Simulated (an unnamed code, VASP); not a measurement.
**One calculation of LaO4, two programs**

The input INCAR:

```
SYSTEM = LaO4
PREC = Accurate ; ENCUT = 600
EDIFF = 1E-6 ; ISMEAR = 0
SIGMA = 0.1 ; LREAL = .False.
LASPH = .True. ; NELM = 60
ALGO = Normal ; ISIF = 3
LWAVE = .False. ; LCHARG = .False.
GGA = PE ; IBRION = 2
NSW = 90 ; EDIFFG = -0.04
```

The input KPOINTS:

```
Automatic mesh
0
Gamma
  6 6 4
  0 0 0
```

File POSCAR:

```
LaO4
1.0
    4.1158550500      0.0000000000      0.0000000000
   -2.0579275300      3.5644350300      0.0000000000
    0.0000000000      0.0000000000      4.8176850300
La O
1 4
Direct
    0.0000000000      0.0000000000      0.5000000000
    0.3333333300      0.6666666700      0.1938678200
    0.3333333300      0.6666666700      0.8061321800
    0.6666666700      0.3333333300      0.8061321800
    0.6666666700      0.3333333300      0.1938678200
```

Input for the unnamed code:

```yaml
crystal:
  lattice:
    - [4.11585505, 0.0, 0.0]
    - [-2.05792753, 3.56443503, 0.0]
    - [0.0, 0.0, 4.81768503]
  atoms:
    - { symbol: La, position: [0.0, 0.0, 0.5] }
    - { symbol: O, position: [0.33333333, 0.66666667, 0.19386782] }
    - { symbol: O, position: [0.33333333, 0.66666667, 0.80613218] }
    - { symbol: O, position: [0.66666667, 0.33333333, 0.80613218] }
    - { symbol: O, position: [0.66666667, 0.33333333, 0.19386782] }
basis:
  ecutwfc: 420
kpoints:
  mp_grid: { grid: [6, 6, 4] }
hamiltonian:
  xc: pbe
scf:
  occupations: { method: gaussian, width: 0.1 }
  lower_state_search: "off"
output:
  forces: true
  stress: true
  eigenvalues: true
relax:
  adjacent_minimum: "off"
  f_tol: 0.04
  max_steps: 70
  cell: { stress_tol: 0.4 }
```

Alike in both runs: task relaxation of cell and atoms; functional PBE; k mesh 6 × 6 × 4; occupations gaussian, width 0.1 eV; no spin polarisation.

```csv
,VASP,unnamed code
version,VASP 6.6.1,unnamed code
potentials or method,"VASP PAW PBE potentials, release 64 (La, O), cutoff 600 eV","scalar-relativistic, plane waves, PAW"
valence electrons in the cell,35,35
```

The unnamed code gave:

```
gap on the k mesh at the Fermi level, each at its own relaxed structure (eV) : none
relaxed volume (Å³/atom)                                                     : 11.91
relaxed cell length with the largest relative difference (Å)                 : 3.848
```

Q: Estimate VASP's values.

A: gap on the k mesh at the Fermi level, each at its own relaxed structure (eV): none; relaxed volume (Å³/atom): 11.90; relaxed cell length with the largest relative difference (Å): 3.851.

A gap of «none» marks a metal or a gap that the smearing closes.

Spin-orbit coupling is off throughout. Noted on VASP's run: the volume moved by over 15 %.

Run times:

- unnamed code: 29 s of wall time on 1 thread of an AMD EPYC 7R43 (Zen 3), started by `dft run input.yaml --threads 1 --pin off --max-ram 2560MiB --backend cpu --events-out ev --progress --plain --runs-dir out`.

Each time is that of a single run on a shared host, so it is rough. The unnamed code's time covers its whole relaxation, of 11 steps. The unnamed code was a development build. These times show the scale of the cost.
